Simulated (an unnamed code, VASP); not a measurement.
**One calculation of NiSeO, two programs**

```
CELL_PARAMETERS angstrom
2.86755 0.00000 0.00000
-1.43378 2.48338 0.00000
0.00000 0.00000 30.55792
ATOMIC_POSITIONS crystal
Ni 0.33333 0.66667 0.31556
O 0.66667 0.33333 0.33921
Se 0.66667 0.33333 0.22880
```

Alike in both runs: task single point; functional PBE; k mesh 12 × 12 × 1; occupations fermi-dirac, width 0.02 eV; no spin polarisation.

|  | VASP | unnamed code |
| --- | --- | --- |
| version | VASP 6.6.1 | unnamed code |
| potentials or method | VASP PAW PBE potentials, release 64 (Ni, O, Se) | plane waves, PAW |
| plane-wave cutoff (eV) | 520 | 420 |
| valence electrons in the cell | 22 | 40 |

|  | VASP | unnamed code | unnamed code less VASP |
| --- | --- | --- | --- |
| rms of the force components (eV/Å) | 0.184 | 0.160 | -0.0242 |

Atom by atom the forces differ by 0.024 eV/Å (rms over components). VASP's potentials hold 22 valence electrons a cell and the unnamed code's 40, so a difference there can come from the potentials and not from the codes. The unnamed code's warnings: xc potential rough in thin density.

How long it took:

|  | VASP | unnamed code |
| --- | --- | --- |
| wall time | not given | 4.8 s |
| run on | 1 core | 4 threads |
| processor | Intel Xeon Platinum 8259CL (Skylake/Cascade Lake) | Arm Neoverse V2 |
| launch command | `mpirun -np 1 vasp_std > vasp.out` | `dft run input.yaml --threads 4 --pin off --max-ram 5529MiB --backend cpu --events-out ev --progress --plain --runs-dir out` |

Each run was timed once on a host shared with other jobs, which can slow it. A time includes anything else that the run computed. The unnamed code was a development build.
